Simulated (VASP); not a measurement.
# MoSe2 in VASP: notebook

Runs on MoSe2. Level: PBE+D3(BJ). Tasks: single point.

Everything below comes from runs of VASP 6.6.1. Logs are shortened: lines on timing, memory, paths and dates and some standing lists are left out, and cuts for length are marked.

## 1. The cell of the first run

The cell holds a slab with vacuum, 3 atoms: a = 3.413 Å, b = 3.413 Å, c = 32.683 Å, α = 90.00°, β = 90.00°, γ = 120.00°.

## 2. Single point, PBE+D3(BJ)

File INCAR:

```
SYSTEM = MoSe2
PREC     = Accurate       ! precision mode
ENCUT    = 400            ! plane-wave cutoff, eV
EDIFF    = 1E-6           ! SCF threshold, eV
ISMEAR   = 0              ! smearing method
SIGMA    = 0.02           ! smearing width, eV
LREAL    = .FALSE.        ! projectors in reciprocal space
LASPH    = .TRUE.         ! aspherical terms in the spheres
NELM     = 120            ! most SCF steps
ALGO     = Normal         ! electronic algorithm
ISIF     = 2              ! what is computed and relaxed
LWAVE    = .FALSE.        ! write WAVECAR
LCHARG   = .FALSE.        ! write CHGCAR
LDIPOL   = .TRUE.       
IDIPOL   = 3            
DIPOL    = 0.5 0.5 0.500
GGA      = PE             ! functional
IVDW     = 12             ! dispersion correction
NBANDS   = 20             ! bands
GGA_COMPAT= .FALSE.      
NELMDL   = -8
```

File KPOINTS:

```
regular mesh
0
G
  9 9 1
  0 0 0
```

File POSCAR:

```
MoSe2
1.0
    3.4130000000      0.0000000000      0.0000000000
   -1.7065000000      2.9557447031      0.0000000000
    0.0000000000      0.0000000000     32.6832869434
Se Mo
2 1
Direct
    0.3333333333      0.6666666667      0.4505137511
    0.3333333333      0.6666666667      0.5494634071
    0.0000000000      0.0000000000      0.4999876807
```

Potentials or basis: VASP PAW PBE potentials, release 64 (Se, Mo_sv).

Run with:

```console
$ cat potpaw_PBE.64/Se/POTCAR potpaw_PBE.64/Mo_sv/POTCAR > POTCAR
$ mpirun -np 1 vasp_std > vasp.out
```

OUTCAR:

```text
SYSTEM = MoSe2
   PREC = Accurate
   ENCUT = 400
   EDIFF = 1E-6
   ISMEAR = 0
   LREAL = .FALSE.
   LASPH = .TRUE.
   NELM = 120
   ISIF = 2
   GGA = PE
   IVDW = 12
   NELMDL = -8
 IVDW          = 12

 ion  position               nearest neighbor table
   1  0.333  0.667  0.451-   3 2.55   3 2.55   3 2.55
   2  0.333  0.667  0.549-   3 2.55   3 2.55   3 2.55
   3  0.000  0.000  0.500-   1 2.55   1 2.55   1 2.55   2 2.55   2 2.55   2 2.55

  LATTYP: Found a hexagonal cell.
 ALAT       =     3.4130000000
 C/A-ratio  =     9.5761168894

  Lattice vectors:

 A1 = (   3.4130000000,   0.0000000000,   0.0000000000)
 A2 = (  -1.7065000000,   2.9557447031,   0.0000000000)
 A3 = (   0.0000000000,   0.0000000000,  32.6832869434)

Analysis of symmetry for initial positions (statically):
=====================================================================
 Subroutine PRICEL returns:
 Original cell was already a primitive cell.

 Routine SETGRP: Setting up the symmetry group for a
 hexagonal supercell.

 Subroutine GETGRP returns: Found 12 space group operations
 (whereof  6 operations were pure point group operations)
 out of a pool of 24 trial point group operations.

The static configuration has the point symmetry C_3v.
 The point group associated with its full space group is D_3h.

Analysis of symmetry for dynamics (positions and initial velocities):
=====================================================================
 Subroutine PRICEL returns:
 Original cell was already a primitive cell.

 Routine SETGRP: Setting up the symmetry group for a
 hexagonal supercell.

 Subroutine GETGRP returns: Found 12 space group operations
 (whereof  6 operations were pure point group operations)
 out of a pool of 24 trial point group operations.

The dynamic configuration has the point symmetry C_3v.
 The point group associated with its full space group is D_3h.

 Subroutine INISYM returns: Found 12 space group operations
 (whereof  6 operations are pure point group operations),
 and found     1 'primitive' translations

----------------------------------------------------------------------------------------

                                     Primitive cell

  volume of cell :     329.7076

  direct lattice vectors                    reciprocal lattice vectors
     3.413000000  0.000000000  0.000000000     0.292997363  0.169162106  0.000000000
    -1.706500000  2.955744703  0.000000000     0.000000000  0.338324213  0.000000000
     0.000000000  0.000000000 32.683286943     0.000000000  0.000000000  0.030596678
[... 79 lines left out ...]
   ISIF   =      2    stress and relaxation
   ISYM   =      2    0-nonsym 1-usesym 2-fastsym
   POTIM  = 0.5000    time-step for ionic-motion
   TEBEG  =    0.0;   TEEND  =   0.0 temperature during run
   PSTRESS=    0.0 pullay stress
   NELECT =      26.0000    total number of electrons
   NUPDOWN=      -1.0000    fix difference up-down
   EMIN   =  10.00;   EMAX   =-10.00  energy-range for DOS
   EFERMI =   0.00;   METHOD = LEGACY
   ISMEAR =     0;   SIGMA  =   0.02  broadening in eV -4-tet -1-fermi 0-gaus
   EFERMI_NEDOS =   21; number of points for ismear=-14 and -15
   IALGO  =     38    algorithm
   IMIX   =      4    mixing-type and parameters
     AMIX     =   0.40;   BMIX     =  1.00
     AMIX_MAG =   1.60;   BMIX_MAG =  1.00
  volume/ion in A,a.u.               =     109.90       741.66
  Fermi-wavevector in a.u.,A,eV,Ry     =   0.702031  1.326646  6.705598  0.492848
  Thomas-Fermi vector in A             =   1.786619
   LORBIT       =      0    0 simple, 1 ext, 2 COOP (PROOUT), +10 PAW based schemes
   GGA     = PE    functional components
   LHFCALC =     F    Hartree Fock is set to
   AEXX    =    0.0000 exact exchange contribution
   IVDW    =    12    specifies the selected vdW correction
   LEPSILON=     F    determine dielectric tensor
   LRPA    =     F    only Hartree local field effects (RPA)
 non-spin polarized calculation
 Gauss-broadening in eV      SIGMA  =   0.02
  energy-cutoff  :      400.00
  volume of cell :      329.71
 maximum number of plane-waves:      6071
 NGX is ok and might be reduce to    24
   NGX = 11   NGY = 11   NGZ =107

 dipolmoment           0.000000      0.000000      0.000000 electrons x Angstroem

 number of electron      26.0000002 magnetization

 dipolmoment           0.000000      0.000000     -0.000415 electrons x Angstroem

 Free energy of the ion-electron system (eV)
  ---------------------------------------------------
  ext. energy  EPLUGINS =         0.00000000
  ---------------------------------------------------
  free energy    TOTEN  =       -19.92181170 eV

  energy without entropy =      -19.92181170  energy(sigma->0) =      -19.92181170

 E-fermi :  -3.1608     XC(G=0):  -2.3669

 val. band max:       -3.2566352517   @ k =   0.0000   0.0000   0.0000
 cond. band min:      -2.2329809610   @ k =   0.3333   0.3333   0.0000
 fundamental gap:      1.0236542907
 Fermi energy:        -3.1608018520

 k-point     1 :       0.0000    0.0000    0.0000
  band No.  band energies     occupation
      1     -64.2291      2.00000
      2     -38.3244      2.00000
      3     -38.2567      2.00000
      4     -38.2567      2.00000
      5     -17.3202      2.00000
      6     -16.2154      2.00000
[... 265 lines left out ...]
     19       3.5861      0.00000
     20       5.5699      0.00000

------------------------ aborting loop because EDIFF is reached ----------------------------------------

 vacuum level on the upper side and lower side of the slab       (xc-potential included)        -0.125        -0.117

 Edisp (eV)   -0.97411

 E8    (eV) :    -0.4487

  FORCE on cell =-STRESS in cart. coord.  units (eV):
  Direction    XX          YY          ZZ          XY          YZ          ZX
  --------------------------------------------------------------------------------------
  -------------------------------------------------------------------------------------
  Total      -2.78784    -2.78784     0.75620     0.00000     0.00000     0.00000
  in kB     -13.54720   -13.54720     3.67466     0.00000     0.00000     0.00000
  external pressure =       -7.81 kB  Pullay stress =        0.00 kB

 VOLUME and BASIS-vectors are now :
 -----------------------------------------------------------------------------
  energy-cutoff  :      400.00
  volume of cell :      329.71
      direct lattice vectors                 reciprocal lattice vectors
     3.413000000  0.000000000  0.000000000     0.292997363  0.169162106  0.000000000
    -1.706500000  2.955744703  0.000000000     0.000000000  0.338324213  0.000000000
     0.000000000  0.000000000 32.683286943     0.000000000  0.000000000  0.030596678

 POSITION                                       TOTAL-FORCE (eV/Angst)
 -----------------------------------------------------------------------------------
     -0.00000      1.97050     14.72427        -0.000000     -0.000000     -0.271110
     -0.00000      1.97050     17.95827         0.000000     -0.000000      0.271110
      0.00000      0.00000     16.34124        -0.000000      0.000000     -0.000000
 -----------------------------------------------------------------------------------
    total drift:                                0.000000     -0.000000     -0.046307

  FREE ENERGIE OF THE ION-ELECTRON SYSTEM (eV)
  ---------------------------------------------------
  free  energy   TOTEN  =       -20.8959210929 eV

  energy  without entropy=      -20.8959210929  energy(sigma->0) =      -20.89592109

 vacuum level on the upper side and lower side of the slab         2.036         2.044
```

OSZICAR:

```text
N       E                     dE             d eps       ncg     rms          rms(c)
DAV:   1     0.126628190405E+03    0.12663E+03   -0.11108E+04   672   0.760E+02
DAV:   2    -0.936514451752E+01   -0.13599E+03   -0.13253E+03   684   0.178E+02
DAV:   3    -0.208912220980E+02   -0.11526E+02   -0.11461E+02   672   0.477E+01
[... 16 lines left out ...]
DAV:  20    -0.199217765647E+02   -0.66785E-04   -0.17426E-06   516   0.480E-03    0.165E-03
DAV:  21    -0.199217953832E+02   -0.18819E-04   -0.57824E-07   508   0.221E-03    0.118E-03
DAV:  22    -0.199218071981E+02   -0.11815E-04   -0.39067E-07   456   0.213E-03    0.510E-04
DAV:  23    -0.199218107872E+02   -0.35892E-05   -0.97659E-08   408   0.755E-04    0.354E-04
DAV:  24    -0.199218117043E+02   -0.91705E-06   -0.14597E-08   336   0.461E-04
   1 F= -.20895921E+02 E0= -.20895921E+02  d E =-.148773E-13
```

stdout:

```text
POSCAR found type information on POSCAR SeMo
 POSCAR found :  2 types and       3 ions
 scaLAPACK will be used
 LDA part: xc-table for (Slater+PW92), standard interpolation
 POSCAR, INCAR and KPOINTS ok, starting setup
 FFT: planning ... GRIDC
 FFT: planning ... GRID_SOFT
 FFT: planning ... GRID
 WAVECAR not read
 entering main loop
```

Run time: 67 s. Hardware: 1 thread of Intel Xeon 6975P-C (Granite Rapids), shared host; peak memory 0.36 GiB.

Results:

```yaml
Free_energy: -20.8959 eV
Largest_force: 0.271 eV/Å
Band_gap_on_the_k_mesh: 1.02 eV, indirect (least direct gap 1.17 eV)
Dispersion_energy_per_atom: -0.325 eV
```

Forces in eV/Å, atoms in the order of the input:
```
Se   0.000  0.000 -0.271
Se   0.000  0.000  0.271
Mo   0.000  0.000  0.000
```

Levels at points of the mesh, in eV from the valence-band top:
```
           k point  band 9  band 10  band 11  band 12  band 13  band 14  band 15  band 16  band 17  band 18
(0.00, 0.00, 0.00)   -2.47    -1.51    -1.47    -1.47     0.00     2.56     2.56     2.88     2.88     4.57
```

## 3. Single point, PBE+D3(BJ)

File INCAR:

```
  PREC = Accurate
  ENCUT = 400
  EDIFF = 1E-6
  ISMEAR = 0
  SIGMA = 0.02
  LREAL = F
  LASPH = T
  NELM = 120
  ALGO = Normal
  ISIF = 2
  LWAVE = F
  LCHARG = F
  LDIPOL = T
  IDIPOL = 3
  DIPOL = 0.5 0.5 0.500
  GGA = PE
  IVDW = 12
  NBANDS = 20
  GGA_COMPAT = F
  NELMDL = -8
```

File KPOINTS:

```
regular mesh
0
Gamma
  9 9 1
```

File POSCAR:

```
MoSe2
1.0
    3.4130000000      0.0000000000      0.0000000000
   -1.7065000000      2.9557447031      0.0000000000
    0.0000000000      0.0000000000     32.6832869434
Se Mo
2 1
Direct
    0.3333333333      0.6666666667      0.4487391438
    0.3333333333      0.6666666667      0.5512380144
    0.0000000000      0.0000000000      0.4999876484
```

Potentials or basis: VASP PAW PBE potentials, release 64 (Se, Mo_sv).

Run with:

```console
$ cat potpaw_PBE.64/Se/POTCAR potpaw_PBE.64/Mo_sv/POTCAR > POTCAR
$ mpirun -np 1 vasp_std > vasp.out
```

Wall time 81 s (1 thread of Intel Xeon 6975P-C (Granite Rapids), shared host); peak memory 0.36 GiB.

It converged, with:

* Free energy: -20.8736 eV
* Largest force: 0.630 eV/Å
* Band gap on the k mesh: 1.24 eV, direct
* Dispersion energy per atom: -0.321 eV

Forces on the atoms (eV/Å):
```
Se   0.000  0.000  0.630
Se   0.000  0.000 -0.630
Mo   0.000  0.000  0.000
```

Levels at points of the mesh, in eV from the valence-band top:
| k point | band 11 | band 12 | band 13 | band 14 | band 15 | band 16 |
| --- | --- | --- | --- | --- | --- | --- |
| (0.00, 0.00, 0.00) | -1.20 | -1.20 | -0.07 | 2.59 | 2.59 | 2.81 |

## 4. Single point, PBE+D3(BJ)

File INCAR:

```
SYSTEM = MoSe2
PREC = Accurate ; ENCUT = 400
EDIFF = 1E-6 ; ISMEAR = 0
SIGMA = 0.02 ; LREAL = .FALSE.
LASPH = .TRUE. ; NELM = 120
ALGO = Normal ; ISIF = 2
LWAVE = .FALSE. ; LCHARG = .FALSE.
LDIPOL = .TRUE. ; IDIPOL = 3
DIPOL = 0.5 0.5 0.500 ; GGA = PE
IVDW = 12 ; NBANDS = 20
GGA_COMPAT = .FALSE. ; NELMDL = -8
```

File KPOINTS:

```
Automatic mesh
0
G
  9 9 1
  0 0 0
```

File POSCAR:

```
MoSe2
1.0
    3.4130000000      0.0000000000      0.0000000000
   -1.7065000000      2.9557447031      0.0000000000
    0.0000000000      0.0000000000     32.6832869434
Se Mo
2 1
Direct
    0.3333333333      0.6666666667      0.4469645365
    0.3333333333      0.6666666667      0.5530126218
    0.0000000000      0.0000000000      0.4999876162
```

Run with:

```console
$ cat potpaw_PBE.64/Se/POTCAR potpaw_PBE.64/Mo_sv/POTCAR > POTCAR
$ mpirun -np 1 vasp_std > vasp.out
```

Wall time 76 s (1 thread of Intel Xeon 6975P-C (Granite Rapids), shared host); peak memory 0.36 GiB.

Results (log left out):

```yaml
Free_energy: -20.7548 eV
Largest_force: 1.397 eV/Å
Band_gap_on_the_k_mesh: 1.30 eV, direct
Dispersion_energy_per_atom: -0.317 eV
```

Forces on the atoms (eV/Å):
```
Se   0.000  0.000  1.397
Se   0.000  0.000 -1.397
Mo   0.000  0.000  0.000
```

Levels at points of the mesh, in eV from the valence-band top:
| k point | band 9 | band 10 | band 11 | band 12 | band 13 | band 14 | band 15 | band 16 | band 17 | band 18 |
| --- | --- | --- | --- | --- | --- | --- | --- | --- | --- | --- |
| (0.00, 0.00, 0.00) | -1.89 | -1.77 | -1.06 | -1.06 | -0.27 | 2.49 | 2.49 | 2.62 | 2.62 | 4.43 |
